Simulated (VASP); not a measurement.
# PaB (Fm-3m) in VASP: further runs

The runs below take PaB through single point, with PBE, r2SCAN.

Everything below comes from runs of VASP 6.6.1. Logs are shortened: lines on timing, memory, paths and dates and some standing lists are left out, and cuts for length are marked.

## 1. The cell of the first run

Symmetry: Fm-3m, No. 225, cubic system. The conventional cell has a = 5.217 Å, b = 5.217 Å, c = 5.217 Å, α = 90.00°, β = 90.00°, γ = 90.00°. Within 3.4 Å of Pa (site symmetry m-3m) lie 6 B at 2.61 Å. B (site symmetry m-3m) has 6 Pa at 2.61 Å within 3.4 Å.

## 2. Single point, PBE, collinear spin

INCAR reads:

```
SYSTEM = PaB
PREC = Accurate
ENCUT = 520
EDIFF = 1E-7
ISMEAR = 0
SIGMA = 0.05
LREAL = .FALSE.
LASPH = .TRUE.
NELM = 150
ALGO = Normal
ISIF = 2
LWAVE = .FALSE.
LCHARG = .FALSE.
ISPIN = 2
MAGMOM = 2 0
LORBIT = 11
LMAXMIX = 6
GGA = PE
NBANDS = 19
```

KPOINTS reads:

```
Automatic mesh
0
G
  6 6 6
  0 0 0
```

POSCAR reads:

```
PaB
1.0
    0.0000000000      2.6085639698      2.6085639698
    2.6085639698      0.0000000000      2.6085639698
    2.6085639698      2.6085639698      0.0000000000
Pa B
1 1
Direct
    0.5000000000      0.5000000000      0.5000000000
    0.0000000000      0.0000000000      0.0000000000
```

Potentials or basis: VASP PAW PBE potentials, release 64 (Pa, B).

Started as:

```sh
cat potpaw_PBE.64/Pa/POTCAR potpaw_PBE.64/B/POTCAR > POTCAR
mpirun -np 1 vasp_std > vasp.out
```

OUTCAR:

```text
SYSTEM = PaB
   PREC = Accurate
   ENCUT = 520
   EDIFF = 1E-7
   ISMEAR = 0
   LREAL = .FALSE.
   LASPH = .TRUE.
   NELM = 150
   ISIF = 2
   ISPIN = 2
   LORBIT = 11
   GGA = PE

 ion  position               nearest neighbor table
   1  0.500  0.500  0.500-   2 2.61   2 2.61   2 2.61   2 2.61   2 2.61   2 2.61
   2  0.000  0.000  0.000-   1 2.61   1 2.61   1 2.61   1 2.61   1 2.61   1 2.61

  LATTYP: Found a face centered cubic cell.
 ALAT       =     5.2171279396

  Lattice vectors:

 A1 = (   0.0000000000,   2.6085639698,   2.6085639698)
 A2 = (   2.6085639698,   0.0000000000,   2.6085639698)
 A3 = (   2.6085639698,   2.6085639698,   0.0000000000)

Analysis of symmetry for initial positions (statically):
=====================================================================
 Subroutine PRICEL returns:
 Original cell was already a primitive cell.

 Routine SETGRP: Setting up the symmetry group for a
 face centered cubic supercell.

 Subroutine GETGRP returns: Found 48 space group operations
 (whereof 48 operations were pure point group operations)
 out of a pool of 48 trial point group operations.

The static configuration has the point symmetry O_h .

Analysis of symmetry for dynamics (positions and initial velocities):
=====================================================================
 Subroutine PRICEL returns:
 Original cell was already a primitive cell.

 Routine SETGRP: Setting up the symmetry group for a
 face centered cubic supercell.

 Subroutine GETGRP returns: Found 48 space group operations
 (whereof 48 operations were pure point group operations)
 out of a pool of 48 trial point group operations.

The dynamic configuration has the point symmetry O_h .

Analysis of structural, dynamic, and magnetic symmetry:
=====================================================================
 Subroutine PRICEL returns:
 Original cell was already a primitive cell.

 Routine SETGRP: Setting up the symmetry group for a
 face centered cubic supercell.

 Subroutine GETGRP returns: Found 48 space group operations
 (whereof 48 operations were pure point group operations)
 out of a pool of 48 trial point group operations.

[... 110 lines left out ...]
     AMIX     =   0.40;   BMIX     =  1.00
     AMIX_MAG =   1.60;   BMIX_MAG =  1.00
  volume/ion in A,a.u.               =      17.75       119.78
  Fermi-wavevector in a.u.,A,eV,Ry     =   1.255172  2.371932 21.435400  1.575457
  Thomas-Fermi vector in A             =   2.388942
   LORBIT       =     11    0 simple, 1 ext, 2 COOP (PROOUT), +10 PAW based schemes
   GGA     = PE    functional components
   LHFCALC =     F    Hartree Fock is set to
   AEXX    =    0.0000 exact exchange contribution
   IVDW    =     0    specifies the selected vdW correction
   LEPSILON=     F    determine dielectric tensor
   LRPA    =     F    only Hartree local field effects (RPA)
 spin polarized calculation
 Gauss-broadening in eV      SIGMA  =   0.05
  energy-cutoff  :      520.00
  volume of cell :       35.50
 maximum number of plane-waves:       982
   NGX = 13   NGY = 13   NGZ = 13

 number of electron      15.9999999 magnetization       0.0003053

 number of electron      15.9999999 magnetization      -0.0000012

 Free energy of the ion-electron system (eV)
  ---------------------------------------------------
  ext. energy  EPLUGINS =         0.00000000
  ---------------------------------------------------
  free energy    TOTEN  =       -16.19314502 eV

  energy without entropy =      -16.18983437  energy(sigma->0) =      -16.19148969

 E-fermi :   9.4612     XC(G=0): -11.6269

 val. band max:        9.4204985613   @ k =   0.3333   0.1667   0.0000
 cond. band min:       9.5772426798   @ k =   0.5000   0.5000   0.0000
 fundamental gap:      0.1567441185
 Fermi energy:         9.4612313593

 spin component 1

 k-point     1 :       0.0000    0.0000    0.0000
  band No.  band energies     occupation
      1     -32.1188      1.00000
      2      -7.7750      1.00000
      3      -7.7750      1.00000
      4      -7.7750      1.00000
      5       1.8101      1.00000
      6       8.9847      1.00000
[... 328 lines left out ...]
      5       3.5690      1.00000
      6       8.2426      1.00000
[... 11 lines left out ...]
     18      17.4609      0.00000
     19      17.7462      0.00000
 Fermi energy:         9.4612313593

 spin component 2

 k-point     1 :       0.0000    0.0000    0.0000
  band No.  band energies     occupation
      1     -32.1188      1.00000
      2      -7.7749      1.00000
      3      -7.7749      1.00000
      4      -7.7749      1.00000
      5       1.8100      1.00000
      6       8.9847      1.00000
[... 329 lines left out ...]
      6       8.2426      1.00000
[... 11 lines left out ...]
     18      17.4609      0.00000
     19      17.7462      0.00000

------------------------ aborting loop because EDIFF is reached ----------------------------------------

  FORCE on cell =-STRESS in cart. coord.  units (eV):
  Direction    XX          YY          ZZ          XY          YZ          ZX
  --------------------------------------------------------------------------------------
  -------------------------------------------------------------------------------------
  Total        0.0930877      0.0930877      0.0930877     -0.0000000     -0.0000000      0.0000000
  in kB        4.2011500      4.2011500      4.2011500     -0.0000000     -0.0000000      0.0000000
  external PRESSURE =       4.2011500 kB  Pullay stress =       0.0000000 kB

 VOLUME and BASIS-vectors are now :
 -----------------------------------------------------------------------------
  energy-cutoff  :      520.00
  volume of cell :       35.50
      direct lattice vectors                 reciprocal lattice vectors
     0.000000000  2.608563970  2.608563970    -0.191676342  0.191676342  0.191676342
     2.608563970  0.000000000  2.608563970     0.191676342 -0.191676342  0.191676342
     2.608563970  2.608563970  0.000000000     0.191676342  0.191676342 -0.191676342

 POSITION                                       TOTAL-FORCE (eV/Angst)
 -----------------------------------------------------------------------------------
      2.60856      2.60856      2.60856        -0.000000     -0.000000     -0.000000
      0.00000      0.00000      0.00000         0.000000      0.000000      0.000000
 -----------------------------------------------------------------------------------
    total drift:                                0.000000      0.000000      0.000000

  FREE ENERGIE OF THE ION-ELECTRON SYSTEM (eV)
  ---------------------------------------------------
  free  energy   TOTEN  =       -16.1931450153 eV

  energy  without entropy=      -16.1898343672  energy(sigma->0) =      -16.19148969

 total charge

# of ion       s       p       d       f       tot
--------------------------------------------------
    1        2.203   5.939   1.506   1.072  10.720
    2        0.766   1.050   0.000   0.000   1.816
--------------------------------------------------
tot          2.969   6.989   1.506   1.072  12.536

 magnetization (x)

# of ion       s       p       d       f       tot
--------------------------------------------------
    1       -0.000   0.000   0.000   0.000   0.000
    2       -0.000  -0.000   0.000   0.000  -0.000
--------------------------------------------------
tot         -0.000  -0.000   0.000   0.000   0.000
```

OSZICAR:

```text
N       E                     dE             d eps       ncg     rms          rms(c)
DAV:   1     0.116660642928E+03    0.11666E+03   -0.69058E+03  1216   0.896E+02
DAV:   2    -0.275754356169E+01   -0.11942E+03   -0.10527E+03  1241   0.203E+02
DAV:   3    -0.161913707579E+02   -0.13434E+02   -0.12776E+02  1449   0.747E+01
DAV:   4    -0.174336964699E+02   -0.12423E+01   -0.12355E+01  1991   0.186E+01
DAV:   5    -0.174472352800E+02   -0.13539E-01   -0.13530E-01  1580   0.164E+00    0.486E+01
DAV:   6    -0.163095853229E+02    0.11376E+01   -0.60248E+00  1730   0.153E+01    0.231E+01
DAV:   7    -0.162848289251E+02    0.24756E-01   -0.10975E+00  1683   0.997E+00    0.184E+01
DAV:   8    -0.161914359396E+02    0.93393E-01   -0.21977E-01  1729   0.374E+00    0.925E-01
DAV:   9    -0.161936021721E+02   -0.21662E-02   -0.14902E-02  1535   0.757E-01    0.658E-01
DAV:  10    -0.161931634064E+02    0.43877E-03   -0.76014E-04  1787   0.204E-01    0.257E-01
DAV:  11    -0.161931494346E+02    0.13972E-04   -0.13902E-04  1584   0.616E-02    0.152E-01
DAV:  12    -0.161931489342E+02    0.50033E-06   -0.47000E-05  1725   0.399E-02    0.245E-02
DAV:  13    -0.161931451934E+02    0.37408E-05   -0.96725E-06  1671   0.169E-02    0.121E-02
DAV:  14    -0.161931449442E+02    0.24926E-06   -0.13822E-06  1493   0.689E-03    0.306E-03
DAV:  15    -0.161931450153E+02   -0.71113E-07   -0.28729E-07  1315   0.303E-03
   1 F= -.16193145E+02 E0= -.16191490E+02  d E =-.331065E-02  mag=    -0.0001
```

stdout:

```text
POSCAR found type information on POSCAR PaB
 POSCAR found :  2 types and       2 ions
 scaLAPACK will be used
 LDA part: xc-table for (Slater+PW92), standard interpolation
 POSCAR, INCAR and KPOINTS ok, starting setup
 FFT: planning ... GRIDC
 FFT: planning ... GRID_SOFT
 FFT: planning ... GRID
 WAVECAR not read
 entering main loop
```

Wall time 17 s (1 thread of Intel Xeon 6975P-C (Granite Rapids), shared host); peak memory 0.19 GiB.

What came out:

- Free energy: -16.1931 eV
- Pressure: 0.4 GPa
- Band gap on the k mesh: zero (filled and empty bands overlap)
- Net moment: 0.00 μB per cell
- Valence electrons inside the program's atomic spheres: Pa 10.72; B 1.82

Levels at points of the mesh, in eV from the Fermi level:
Spin up:
```tsv
k point	band 5	band 6	band 7	band 8	band 9	band 10	band 11	band 12
(0.00, 0.00, 0.00)	-7.65	-0.48	-0.48	-0.48	0.44	1.57	1.57	1.57
(0.50, 0.00, 0.00)	-3.95	-3.36	-1.64	-1.64	0.99	1.06	1.06	1.83
(0.50, 0.50, 0.00)	-6.69	-1.49	0.12	0.12	1.23	1.29	1.61	1.61
```
Spin down:
| k point | band 6 | band 7 | band 8 | band 9 | band 10 | band 11 |
| --- | --- | --- | --- | --- | --- | --- |
| (0.00, 0.00, 0.00) | -0.48 | -0.48 | -0.48 | 0.44 | 1.57 | 1.57 |
| (0.50, 0.00, 0.00) | -3.36 | -1.64 | -1.64 | 0.99 | 1.06 | 1.06 |
| (0.50, 0.50, 0.00) | -1.49 | 0.12 | 0.12 | 1.23 | 1.29 | 1.61 |

Caveat: spin-orbit coupling is left out, which moves the levels of the heavy elements.

[end of part 1 of 2]

The gap in the log of VASP goes by the Fermi energy; the results here count the filled bands.